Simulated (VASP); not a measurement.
# AlFe (Pm-3m) in VASP: single point with PBE

Aim: the single point of AlFe with PBE.

All numbers are computed with VASP 6.6.1; they aren't measurements. Logs are shortened: lines on timing, memory, paths and dates and some standing lists are left out, and cuts for length are marked.

## Step 1: The cell of the first run

Symmetry: Pm-3m, No. 221, cubic system. The conventional cell has a = 2.926 Å, b = 2.926 Å, c = 2.926 Å, α = 90.00°, β = 90.00°, γ = 90.00°. Al (site symmetry m-3m) has 8 Fe at 2.53 Å and 6 Al at 2.93 Å within 3.3 Å. Within 3.3 Å of Fe (site symmetry m-3m) lie 8 Al at 2.53 Å and 6 Fe at 2.93 Å.

## Step 2: Single point, PBE, collinear spin, ferromagnetic start

INCAR

```
PREC = Accurate ; ENCUT = 520
EDIFF = 1E-6 ; ISMEAR = 0
SIGMA = 0.1 ; LREAL = F
LASPH = T ; NELM = 150
ALGO = Normal ; ISIF = 2
LWAVE = F ; LCHARG = T
ISPIN = 2 ; MAGMOM = 0 4
LORBIT = 11 ; LMAXMIX = 4
GGA = PE ; LELF = T
LVHAR = T ; NBANDS = 16
```

KPOINTS

```
regular mesh
0
Gamma
  6 6 6
```

POSCAR

```
AlFe
1.0
    2.9257106497      0.0000000000      0.0000000000
    0.0000000000      2.9257106497      0.0000000000
    0.0000000000      0.0000000000      2.9257106497
Al Fe
1 1
Direct
    0.0000000000      0.0000000000      0.0000000000
    0.5000000000      0.5000000000      0.5000000000
```

Potentials or basis: VASP PAW PBE potentials, release 64 (Al, Fe).

Command:

```
$ cat potpaw_PBE.64/Al/POTCAR potpaw_PBE.64/Fe/POTCAR > POTCAR
$ mpirun -np 1 vasp_std > vasp.out
```

OUTCAR:

```text
PREC = Accurate
   ENCUT = 520
   EDIFF = 1E-6
   ISMEAR = 0
   LREAL = F
   LASPH = T
   NELM = 150
   ISIF = 2
   ISPIN = 2
   LORBIT = 11
   GGA = PE

 ion  position               nearest neighbor table
   1  0.000  0.000  0.000-   2 2.53   2 2.53   2 2.53   2 2.53   2 2.53   2 2.53   2 2.53   2 2.53

   2  0.500  0.500  0.500-   1 2.53   1 2.53   1 2.53   1 2.53   1 2.53   1 2.53   1 2.53   1 2.53

  LATTYP: Found a simple cubic cell.
 ALAT       =     2.9257106497

  Lattice vectors:

 A1 = (   2.9257106497,   0.0000000000,   0.0000000000)
 A2 = (   0.0000000000,   2.9257106497,   0.0000000000)
 A3 = (   0.0000000000,   0.0000000000,   2.9257106497)

Analysis of symmetry for initial positions (statically):
=====================================================================
 Subroutine PRICEL returns:
 Original cell was already a primitive cell.

 Routine SETGRP: Setting up the symmetry group for a
 simple cubic supercell.

 Subroutine GETGRP returns: Found 48 space group operations
 (whereof 48 operations were pure point group operations)
 out of a pool of 48 trial point group operations.

The static configuration has the point symmetry O_h .

Analysis of symmetry for dynamics (positions and initial velocities):
=====================================================================
 Subroutine PRICEL returns:
 Original cell was already a primitive cell.

 Routine SETGRP: Setting up the symmetry group for a
 simple cubic supercell.

 Subroutine GETGRP returns: Found 48 space group operations
 (whereof 48 operations were pure point group operations)
 out of a pool of 48 trial point group operations.

The dynamic configuration has the point symmetry O_h .

Analysis of structural, dynamic, and magnetic symmetry:
=====================================================================
 Subroutine PRICEL returns:
 Original cell was already a primitive cell.

 Routine SETGRP: Setting up the symmetry group for a
 simple cubic supercell.

 Subroutine GETGRP returns: Found 48 space group operations
 (whereof 48 operations were pure point group operations)
 out of a pool of 48 trial point group operations.

The overall configuration has the point symmetry O_h .

 Subroutine INISYM returns: Found 48 space group operations
 (whereof 48 operations are pure point group operations),
 and found     1 'primitive' translations

----------------------------------------------------------------------------------------

                                     Primitive cell

  volume of cell :      25.0434

  direct lattice vectors                    reciprocal lattice vectors
     2.925710650  0.000000000  0.000000000     0.341797300  0.000000000  0.000000000
     0.000000000  2.925710650  0.000000000     0.000000000  0.341797300  0.000000000
     0.000000000  0.000000000  2.925710650     0.000000000  0.000000000  0.341797300

  length of vectors
     2.925710650  2.925710650  2.925710650     0.341797300  0.341797300  0.341797300

  position of ions in fractional coordinates (direct lattice)
     0.000000000  0.000000000  0.000000000
     0.500000000  0.500000000  0.500000000

  ion indices of the primitive-cell ions
   primitive index   ion index
                 1           1
                 2           2

----------------------------------------------------------------------------------------

 KPOINTS: regular mesh

Automatic generation of k-mesh.
 Grid dimensions read from file:
 generate k-points for:    6    6    6

 Generating k-lattice:

  Cartesian coordinates                     Fractional coordinates (reciprocal lattice)
     0.056966217  0.000000000  0.000000000     0.166666667  0.000000000  0.000000000
     0.000000000  0.056966217  0.000000000     0.000000000  0.166666667  0.000000000
     0.000000000  0.000000000  0.056966217     0.000000000  0.000000000  0.166666667

  Length of vectors
     0.056966217  0.056966217  0.056966217

  Shift w.r.t. Gamma in fractional coordinates (k-lattice)
     0.000000000  0.000000000  0.000000000

 Subroutine IBZKPT returns following result:
 ===========================================

 Found     20 irreducible k-points:

 Following reciprocal coordinates:
            Coordinates               Weight
  0.000000  0.000000  0.000000      1.000000
  0.166667  0.000000  0.000000      6.000000
  0.333333  0.000000  0.000000      6.000000
  0.500000  0.000000  0.000000      3.000000
  0.166667  0.166667  0.000000     12.000000
  0.333333  0.166667  0.000000     24.000000
[... 12 lines left out ...]
  0.500000  0.500000  0.333333      6.000000
  0.500000  0.500000  0.500000      1.000000
   k-points           NKPTS =     20   k-points in BZ     NKDIM =     20   number of bands    NBANDS=     16
   number of dos      NEDOS =    301   number of ions     NIONS =      2
   total plane-waves  NPLWV =  13824
   dimension x,y,z NGX =    24 NGY =   24 NGZ =   24
   dimension x,y,z NGXF=    48 NGYF=   48 NGZF=   48
   ions per type =               1   1
   NGX,Y,Z   is equivalent  to a cutoff of  13.64, 13.64, 13.64 a.u.
   NGXF,Y,Z  is equivalent  to a cutoff of  27.27, 27.27, 27.27 a.u.
 SYSTEM =  unknown system
   PREC   = accura    normal or accurate (medium, high low for compatibility)
   ISTART =      0    job   : 0-new  1-cont  2-samecut
   ICHARG =      2    charge: 1-file 2-atom 10-const
   ISPIN  =      2    spin polarized calculation?
   LNONCOLLINEAR =      F non collinear calculations
   LSORBIT =      F    spin-orbit coupling
   LASPH  =      T    aspherical Exc in radial PAW
   ENCUT  =  520.0 eV  38.22 Ry    6.18 a.u.   5.44  5.44  5.44*2*pi/ulx,y,z
   NELM   =    150;   NELMIN=  2; NELMDL= -5     # of ELM steps
   EDIFF  = 0.1E-05   stopping-criterion for ELM
   LREAL  =      F    real-space projection
   EDIFFG = 0.1E-04   stopping-criterion for IOM
   NSW    =      0    number of steps for IOM
   IBRION =     -1    ionic relax: 0-MD 1-quasi-New 2-CG
   NFREE  =      0    steps in history (QN), initial steepest desc. (CG)
   ISIF   =      2    stress and relaxation
   ISYM   =      2    0-nonsym 1-usesym 2-fastsym
   POTIM  = 0.5000    time-step for ionic-motion
   TEBEG  =    0.0;   TEEND  =   0.0 temperature during run
   PSTRESS=    0.0 pullay stress
   NELECT =      11.0000    total number of electrons
   NUPDOWN=      -1.0000    fix difference up-down
   EMIN   =  10.00;   EMAX   =-10.00  energy-range for DOS
   EFERMI =   0.00;   METHOD = LEGACY
   ISMEAR =     0;   SIGMA  =   0.10  broadening in eV -4-tet -1-fermi 0-gaus
   EFERMI_NEDOS =   21; number of points for ismear=-14 and -15
   IALGO  =     38    algorithm
   IMIX   =      4    mixing-type and parameters
     AMIX     =   0.40;   BMIX     =  1.00
     AMIX_MAG =   1.60;   BMIX_MAG =  1.00
  volume/ion in A,a.u.               =      12.52        84.50
  Fermi-wavevector in a.u.,A,eV,Ry     =   1.244441  2.351653 21.070441  1.548634
  Thomas-Fermi vector in A             =   2.378708
   LORBIT       =     11    0 simple, 1 ext, 2 COOP (PROOUT), +10 PAW based schemes
   GGA     = PE    functional components
   LHFCALC =     F    Hartree Fock is set to
   AEXX    =    0.0000 exact exchange contribution
   IVDW    =     0    specifies the selected vdW correction
   LEPSILON=     F    determine dielectric tensor
   LRPA    =     F    only Hartree local field effects (RPA)
 spin polarized calculation
 Gauss-broadening in eV      SIGMA  =   0.10
  energy-cutoff  :      520.00
  volume of cell :       25.04
 maximum number of plane-waves:       691
 NGX is ok and might be reduce to    24
   NGX = 11   NGY = 11   NGZ = 11

 number of electron      10.9999998 magnetization       0.7442261

 Free energy of the ion-electron system (eV)
  ---------------------------------------------------
  ext. energy  EPLUGINS =         0.00000000
  ---------------------------------------------------
  free energy    TOTEN  =       -12.62914925 eV

  energy without entropy =      -12.61936147  energy(sigma->0) =      -12.62425536

 E-fermi :   7.4534     XC(G=0): -11.8981

 val. band max:        7.4017112978   @ k =   0.5000   0.3333   0.0000
 cond. band min:       7.4755532954   @ k =   0.3333   0.1667   0.1667
 fundamental gap:      0.0738419976
 Fermi energy:         7.4533737842

 spin component 1

 k-point     1 :       0.0000    0.0000    0.0000
  band No.  band energies     occupation
      1      -2.6366      1.00000
      2       5.1445      1.00000
      3       5.1445      1.00000
      4       6.9977      1.00000
      5       6.9977      1.00000
      6       6.9977      1.00000
[... 8 lines left out ...]
     15      28.5680      0.00000
     16      30.5351      0.00000

 k-point     2 :       0.1667    0.0000    0.0000
  band No.  band energies     occupation
      1      -2.1383      1.00000
      2       5.0368      1.00000
      3       5.2782      1.00000
      4       6.7477      1.00000
      5       6.7477      1.00000
      6       7.0248      1.00000
[... 8 lines left out ...]
     15      27.2663      0.00000
     16      28.5523      0.00000

 k-point     3 :       0.3333    0.0000    0.0000
  band No.  band energies     occupation
      1      -0.6940      1.00000
      2       3.9140      1.00000
      3       5.5635      1.00000
      4       6.3192      1.00000
      5       6.3192      1.00000
      6       7.0793      1.00000
[... 8 lines left out ...]
     15      25.7090      0.00000
     16      28.5182      0.00000
[... 286 lines left out ...]
 k-point    19 :       0.5000    0.5000    0.3333
  band No.  band energies     occupation
      1       3.6104      1.00000
      2       4.2071      1.00000
      3       4.2071      1.00000
      4       6.9415      1.00000
      5       7.8840      0.00000
      6       9.0127      0.00000
[... 8 lines left out ...]
     15      34.1926      0.00000
     16      34.5622      0.00000

 k-point    20 :       0.5000    0.5000    0.5000
  band No.  band energies     occupation
      1       4.0018      1.00000
      2       4.0018      1.00000
      3       4.0018      1.00000
      4       7.8933      0.00000
      5       7.8933      0.00000
      6      10.3783      0.00000
[... 8 lines left out ...]
     15      34.6274      0.00000
     16      38.5135      0.00000
 Fermi energy:         7.4533737842

 spin component 2

 k-point     1 :       0.0000    0.0000    0.0000
  band No.  band energies     occupation
      1      -2.6268      1.00000
      2       5.4728      1.00000
      3       5.4728      1.00000
      4       7.9347      0.00000
      5       7.9347      0.00000
      6       7.9347      0.00000
[... 8 lines left out ...]
     15      28.6257      0.00000
     16      30.5178      0.00000

 k-point     2 :       0.1667    0.0000    0.0000
  band No.  band energies     occupation
      1      -2.1290      1.00000
      2       5.3158      1.00000
      3       5.6182      1.00000
      4       7.6409      0.00399
      5       7.6409      0.00399
      6       7.9652      0.00000
[... 8 lines left out ...]
     15      27.2923      0.00000
     16      28.5915      0.00000

 k-point     3 :       0.3333    0.0000    0.0000
  band No.  band energies     occupation
      1      -0.6854      1.00000
      2       4.0191      1.00000
      3       5.9311      1.00000
      4       7.1564      0.99999
      5       7.1564      0.99999
      6       8.0268      0.00000
[... 8 lines left out ...]
     15      25.7515      0.00000
     16      28.5178      0.00000
[... 286 lines left out ...]
 k-point    19 :       0.5000    0.5000    0.3333
  band No.  band energies     occupation
      1       4.0100      1.00000
      2       4.6359      1.00000
      3       4.6359      1.00000
      4       7.3049      0.98210
      5       8.3697      0.00000
      6       9.3047      0.00000
[... 8 lines left out ...]
     15      34.0791      0.00000
     16      34.5526      0.00000

 k-point    20 :       0.5000    0.5000    0.5000
  band No.  band energies     occupation
      1       4.4708      1.00000
      2       4.4708      1.00000
      3       4.4708      1.00000
      4       8.3795      0.00000
      5       8.3795      0.00000
      6      10.4454      0.00000
[... 8 lines left out ...]
     15      34.5110      0.00000
     16      38.4807      0.00000

------------------------ aborting loop because EDIFF is reached ----------------------------------------

  FORCE on cell =-STRESS in cart. coord.  units (eV):
  Direction    XX          YY          ZZ          XY          YZ          ZX
  --------------------------------------------------------------------------------------
  -------------------------------------------------------------------------------------
  Total       -1.3079789     -1.3079789     -1.3079789     -0.0000000     -0.0000000      0.0000000
  in kB      -83.6791392    -83.6791392    -83.6791392     -0.0000000     -0.0000000      0.0000000
  external PRESSURE =     -83.6791392 kB  Pullay stress =       0.0000000 kB

 VOLUME and BASIS-vectors are now :
 -----------------------------------------------------------------------------
  energy-cutoff  :      520.00
  volume of cell :       25.04
      direct lattice vectors                 reciprocal lattice vectors
     2.925710650  0.000000000  0.000000000     0.341797300  0.000000000  0.000000000
     0.000000000  2.925710650  0.000000000     0.000000000  0.341797300  0.000000000
     0.000000000  0.000000000  2.925710650     0.000000000  0.000000000  0.341797300

 POSITION                                       TOTAL-FORCE (eV/Angst)
 -----------------------------------------------------------------------------------
      0.00000      0.00000      0.00000         0.000000      0.000000      0.000000
      1.46286      1.46286      1.46286         0.000000      0.000000      0.000000
 -----------------------------------------------------------------------------------
    total drift:                                0.000000     -0.000000     -0.000000

  FREE ENERGIE OF THE ION-ELECTRON SYSTEM (eV)
  ---------------------------------------------------
  free  energy   TOTEN  =       -12.6291492485 eV

  energy  without entropy=      -12.6193614739  energy(sigma->0) =      -12.62425536

 total charge

# of ion       s       p       d       tot
------------------------------------------
    1        0.393   0.412   0.000   0.805
    2        0.413   0.468   6.428   7.308
--------------------------------------------------
tot          0.806   0.880   6.428   8.113

 magnetization (x)

# of ion       s       p       d       tot
------------------------------------------
    1       -0.009  -0.014   0.000  -0.023
    2       -0.002   0.010   0.773   0.782
--------------------------------------------------
tot         -0.010  -0.004   0.773   0.759
```

Wall time 7.7 s (1 thread of Intel Xeon 6975P-C (Granite Rapids), shared host); peak memory 0.15 GiB.

What came out:

| Item | Value |
| --- | --- |
| Free energy | -12.6291 eV |
| Pressure | -8.4 GPa |
| Net moment | 0.74 μB per cell |
| Site moments | Al -0.02; Fe +0.78 μB |
| Valence electrons inside the program's atomic spheres | Al 0.81; Fe 7.31 |

Levels at points of the mesh, in eV from the Fermi level:
Spin up:
| k point | band 3 | band 4 | band 5 | band 6 | band 7 | band 8 | band 9 | band 10 |
| --- | --- | --- | --- | --- | --- | --- | --- | --- |
| (0.00, 0.00, 0.00) | -2.31 | -0.46 | -0.46 | -0.46 | 6.07 | 6.07 | 6.07 | 9.07 |
| (0.50, 0.00, 0.00) | -1.74 | -1.32 | -1.32 | -0.35 | 0.81 | 8.64 | 10.72 | 10.72 |
| (0.50, 0.50, 0.00) | -2.04 | -2.04 | -1.10 | -1.10 | 0.40 | 3.02 | 3.62 | 12.24 |
| (0.50, 0.50, 0.50) | -3.45 | 0.44 | 0.44 | 2.92 | 2.92 | 2.92 | 3.79 | 5.55 |
Spin down:
| k point | band 3 | band 4 | band 5 | band 6 | band 7 | band 8 |
| --- | --- | --- | --- | --- | --- | --- |
| (0.00, 0.00, 0.00) | -1.98 | 0.48 | 0.48 | 0.48 | 6.10 | 6.10 |
| (0.50, 0.00, 0.00) | -1.35 | -0.51 | -0.51 | 0.60 | 1.26 | 8.53 |
| (0.50, 0.50, 0.00) | -2.04 | -2.04 | -0.24 | -0.24 | 0.89 | 3.35 |
| (0.50, 0.50, 0.50) | -2.98 | 0.93 | 0.93 | 2.99 | 2.99 | 2.99 |

Caveat: the moment fell far below its start of 4 μB, so a state of higher moment may lie lower in energy.
